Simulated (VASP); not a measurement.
Si62P (a cell with a defect), 63 atoms in the cell. The cell holds a defect, 63 atoms: a = 10.860 Å, b = 10.860 Å, c = 10.860 Å, α = 90.00°, β = 90.00°, γ = 90.00°. 

| Property | Result |
| --- | --- |
| Program | VASP 6.6.1 |
| Task | single point |
| Functional | PBE |
| Potentials or basis | VASP PAW PBE potentials, release 64 (Si, P) |
| Cutoff | 520 eV |
| k mesh | 1 × 1 × 1 |
| Occupations | gaussian, width 0.02 eV |
| Spin | no spin polarisation |
| Dipole correction | no |
| Charge | -1 |
| Further INCAR settings | LREAL = Auto; ALGO = Normal; EDIFF = 1e-07; NBANDS = 164; NELECT = 254.0 |

Potentials or basis: VASP PAW PBE potentials, release 64 (Si, P).

The run is started by

```sh
$ cat potpaw_PBE.64/Si/POTCAR potpaw_PBE.64/P/POTCAR > POTCAR
$ mpirun -np 1 vasp_gam > vasp.out
```

Hardware: 1 thread of Intel(R) Xeon(R) Platinum 8259CL CPU @ 2.50GHz (Skylake/Cascade Lake) (shared host).

Q: How long does it take, and how much memory?

A: Run time: 5.9 min on 1 thread of Intel(R) Xeon(R) Platinum 8259CL CPU @ 2.50GHz (Skylake/Cascade Lake) (shared host), peak memory 1 GiB. Counts: scf iterations 17, k points 1.
